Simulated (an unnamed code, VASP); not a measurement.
# One calculation of Cu, two programs

```
CELL_PARAMETERS angstrom
0.00000 -1.80750 -1.80750
0.00000 1.80750 -1.80750
3.61500 0.00000 0.00000
ATOMIC_POSITIONS crystal
Cu 0.42665 0.50000 0.50000
Cu 0.07335 0.00000 0.00000
```

Change from the starting cell: mode 4 (167.2 1/cm) frozen in, largest displacement +0.188 Å.

Alike in both runs: task single point; functional PBEsol; k mesh 18 × 18 × 14; occupations gaussian, width 0.15 eV; no spin polarisation.

|  | VASP | unnamed code |
| --- | --- | --- |
| version | VASP 6.6.1 | unnamed code |
| potentials or method | VASP PAW PBE potentials, release 64 (Cu_sv_GW) | scalar-relativistic, plane waves, PAW |
| plane-wave cutoff (eV) | 820 | 420 |
| valence electrons in the cell | 38 | 38 |

|  | VASP | unnamed code | unnamed code less VASP |
| --- | --- | --- | --- |
| gap on the k mesh at the Fermi level (eV) | none | none | - |
| pressure (GPa) | -2.8 | -1.6 | +1.24 |
| traceless stress, the component that is largest in VASP (GPa) | 5.77 | 5.74 | -0.030 |
| rms of the force components (eV/Å) | 0.634 | 0.634 | -0.0006 |

VASP's potentials were made for PBE, not for PBEsol. Atom by atom the forces differ by 0.001 eV/Å (rms over components). A gap of «none» marks a metal or a gap that the smearing closes. The functional is the same, so the differences come from potentials, cutoffs and numerics.

Cost of the runs:

- unnamed code: 5.1 s of wall time on 2 threads of an AMD EPYC 9R45 (Zen 5), started by `dft run input.yaml --threads 2 --pin off --max-ram 5120MiB --backend cpu --events-out ev --progress --plain --runs-dir out`.

Each run was timed once on a host shared with other jobs, which can slow it. A run may also have computed things that aren't shown. The unnamed code was a development build.
